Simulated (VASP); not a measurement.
The system is Dy2H.

```
Dy H
1.0
     3.38442    0.00000    0.00000
    -1.69221    2.93099    0.00000
     0.00000    0.00000    5.48088
Dy H
2 1
Direct
  0.33333 0.66667 0.25000
  0.66667 0.33333 0.75000
  0.00000 0.00000 0.00000
```

The cell was built from a structure type or drawn by symmetry, and may not be a known phase.

```yaml
Program: VASP 6.6.1
Task: relaxation of cell and atoms
Functional: PBE
Potentials_or_basis: VASP PAW PBE potentials, release 64 (Dy_3, H), 4f in core
Cutoff: 500 eV
k_mesh: 7 × 7 × 4
Occupations: gaussian, width 0.2 eV
Spin: no spin polarisation
```

At the start: pressure 9.9 GPa; volume 18.12 Å³/atom.

Problem. How do energy, volume and symmetry change on relaxing?

Solution. Over 5 steps the energy falls by 95.3 meV/atom and the volume is 21.25 Å³/atom (+17.3 %); space group P-3m1 (No. 164, to 0.1 Å) before and after.

The path:
```csv
step,energy change (eV),largest force (eV/Å),pressure (GPa),volume (Å³)
1,0.0000,0.0936,9.93,54.37
2,-0.2652,0.1992,-0.22,63.69
3,-0.2652,0.1990,-0.19,63.65
4,-0.2782,0.1580,-0.18,63.71
5,-0.2859,0.0629,-0.15,63.75
```

Final structure:
```xyz
3
Lattice="3.6363 0.0000 0.0000 -1.8181 3.1491 0.0000 0.0000 0.0000 5.5676" Properties=species:S:1:pos:R:3 pbc="T T T"
Dy    0.0000    2.0994    1.3644
Dy    1.8181    1.0497    4.2032
H     0.0000    0.0000    0.0000
```

Caveat: the volume moved by over 15 % at a fixed basis, so the end points are rough; the relaxation stopped at a loose force limit of 0.08 eV/Å, so its end isn't a converged minimum.

Cost: the PBE cell relaxation behind this (3 atoms in its input) took 62 s of wall time on one MPI rank of AMD EPYC 7R13 (Zen 3). Launch command: `mpirun -np 1 vasp_std > vasp.out`. The host was shared with other jobs.
